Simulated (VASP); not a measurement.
Runs of VASP 6.6.1 on MgSe. The structure is that of space group F-43m (No. 216), or close to it. The cells are those of the table. 

```csv
cell,smearing,gap on the mesh (eV),pressure (GPa)
"a = 4.207, b = 4.207, c = 4.156 Å, angles 60.4, 60.4, 59.2°, 2 atoms",gaussian 0.02 eV,2.52,0.3
"a = 4.197, b = 4.197, c = 4.156 Å, angles 60.3, 60.3, 59.4°, 2 atoms",gaussian 0.02 eV,2.55,(a)
"a = 4.207, b = 4.207, c = 4.156 Å, angles 60.4, 60.4, 59.2°, 2 atoms",gaussian 0.01 eV,2.52,0.3
"a = 4.190, b = 4.190, c = 4.156 Å, angles 60.3, 60.3, 59.5°, 2 atoms",gaussian 0.02 eV,2.57,0.7
```

Alike in all rows: task single point; level PBEsol; potentials or basis VASP PAW PBE potentials, release 64 (Mg, Se); no spin polarisation; k mesh 6 × 6 × 6; cutoff (eV) 600.

Q: Estimate the missing entries.

A: (a) 0.5.

Caveats: the PAW data sets were made with another functional, which shifts forces and pressure a little.

A k mesh can miss the band edges, and the runs leave out spin-orbit coupling on Se.

Timing: 4 timed runs behind this (PBEsol single point; inputs of 2 atoms) took 21 to 23 s of wall time each, on one MPI rank of AMD EPYC 7R13 (Zen 3). Launch command: `mpirun -np 1 vasp_std > vasp.out`. The hosts were shared with other jobs.
